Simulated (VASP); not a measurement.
Wanted: the native input for a VASP 6.6.1 run.

```yaml
Task: single point
Functional: PBE
Dispersion: D3(BJ)
Potentials_or_basis: VASP PAW PBE potentials, release 64 (Ti_sv, O)
Cutoff: 520 eV
k_mesh: 9 × 9 × 9
Occupations: gaussian, width 0.1 eV
Spin: no spin polarisation
Dipole_correction: no
Further_INCAR_settings: ALGO = Normal; EDIFF = 1e-06; NBANDS = 19
```

The structure of TiO2 lies in POSCAR:

```
TiO2
1.0
    1.4891799866      0.8597784661      4.4479845127
   -1.4891799866      0.8597784661      4.4479845127
    0.0000000000     -1.7195569323      4.4479845127
Ti O
1 2
Direct
    0.0000000000      0.0000000000      0.0000000000
    0.2611820275      0.2611820275      0.2611820275
    0.7388179725      0.7388179725      0.7388179725
```

One way to write it, as run:

INCAR

```
SYSTEM = TiO2
PREC = Accurate
ENCUT = 520
EDIFF = 1E-6
ISMEAR = 0
SIGMA = 0.1
LREAL = .False.
LASPH = .True.
NELM = 60
ALGO = Normal
ISIF = 2
LWAVE = .False.
LCHARG = .False.
GGA = PE
IVDW = 12
NBANDS = 19
```

KPOINTS

```
regular mesh
0
Gamma
  9 9 9
  0 0 0
```

Potentials or basis: VASP PAW PBE potentials, release 64 (Ti_sv, O).

Launch:

```sh
$ cat potpaw_PBE.64/Ti_sv/POTCAR potpaw_PBE.64/O/POTCAR > POTCAR
$ mpirun -np 1 vasp_std > vasp.out
```

Results of the run:

```yaml
Pressure: 0.8 GPa
Largest_force: 0.043 eV/Å
Band_gap_on_the_k_mesh: 2.44 eV, indirect (least direct gap 2.53 eV)
Dispersion_energy_per_atom: -0.221 eV
```

Run time: 62 s on 1 thread of AMD EPYC 9R45 (Zen 5) (shared host), peak memory 0.2 GiB.
